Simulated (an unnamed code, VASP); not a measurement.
## Te: VASP beside the unnamed code

```
Te
1.0
     4.21039   -2.32886    0.01863
     4.25781    2.41354    0.06605
    -0.09088    0.03827    3.95605
Te
3
Direct
  0.67600 0.67600 0.67500
  0.32400 0.32400 0.32500
  0.00000 0.00000 0.00000
```

Change from the starting cell: equal xy, yz and zx shear strains of +2 %.

Alike in both runs: task single point; functional PBE; k mesh 8 × 8 × 8; occupations fermi-dirac, width 0.05 eV; no spin polarisation.

|  | VASP | unnamed code |
| --- | --- | --- |
| version | VASP 6.6.1 | unnamed code |
| potentials or method | VASP PAW PBE potentials, release 64 (Te), cutoff 520 eV | all-electron LAPW, scalar-relativistic |

The unnamed code gave:

```
pressure (GPa)                                                : 9.5
traceless stress, the component that is largest in VASP (GPa) : -0.70
rms of the force components (eV/Å)                            : 0.219
```

Task: What did VASP give for the same quantities?

Result: Pressure (GPa): 9.4; traceless stress, the component that is largest in VASP (GPa): -0.69; rms of the force components (eV/Å): 0.221.

Atom by atom the forces differ by 0.002 eV/Å (rms over components). The unnamed code ran all-electron here, and VASP with PAW potentials.

Neither program's run includes spin-orbit coupling.

Run times:

|  | VASP | unnamed code |
| --- | --- | --- |
| wall time | not given | 156 s |
| run on | 1 core | 1 thread |
| processor | Intel Xeon 6975P-C (Granite Rapids) | Arm Neoverse V1 |
| launch command | `mpirun -np 1 vasp_std > vasp.out` | `dft run input.yaml --threads 1 --pin off --max-ram 4096MiB --backend cpu --events-out ev --progress --plain --runs-dir out` |

Each run was timed once on a shared host, so it is rough. A time includes anything else that the run computed. The unnamed code was a development build. These times show the scale of the cost.
